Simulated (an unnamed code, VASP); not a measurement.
**Hg in VASP and in the unnamed code**

```
Hg
1.0
     1.79575    1.03678    2.22438
    -1.79575    1.03678    2.22438
     0.00000   -2.07356    2.22438
Hg
1
Direct
  0.00000 0.00000 0.00000
```

Alike in both runs: task single point; functional PBEsol; k mesh 18 × 18 × 18; occupations fermi-dirac, width 0.1 eV; no spin polarisation.

```csv
,VASP,unnamed code
version,VASP 6.6.1,unnamed code
potentials or method,"VASP PAW PBE potentials, release 64 (Hg)","plane waves (420 eV) with PAW, scalar-relativistic"
plane-wave cutoff (eV),520,420
valence electrons in the cell,12,20
```

```tsv
	VASP	unnamed code	unnamed code less VASP
pressure (GPa)	-1.1	-1.4	-0.34
traceless stress, the component that is largest in VASP (GPa)	-0.40	-0.55	-0.147
```

VASP's potentials were made for PBE, not for PBEsol, and the unnamed code warns of the same on its side. VASP's potentials hold 12 valence electrons a cell and the unnamed code's 20, so a difference there can come from the potentials and not from the codes.

Neither program's run includes spin-orbit coupling.
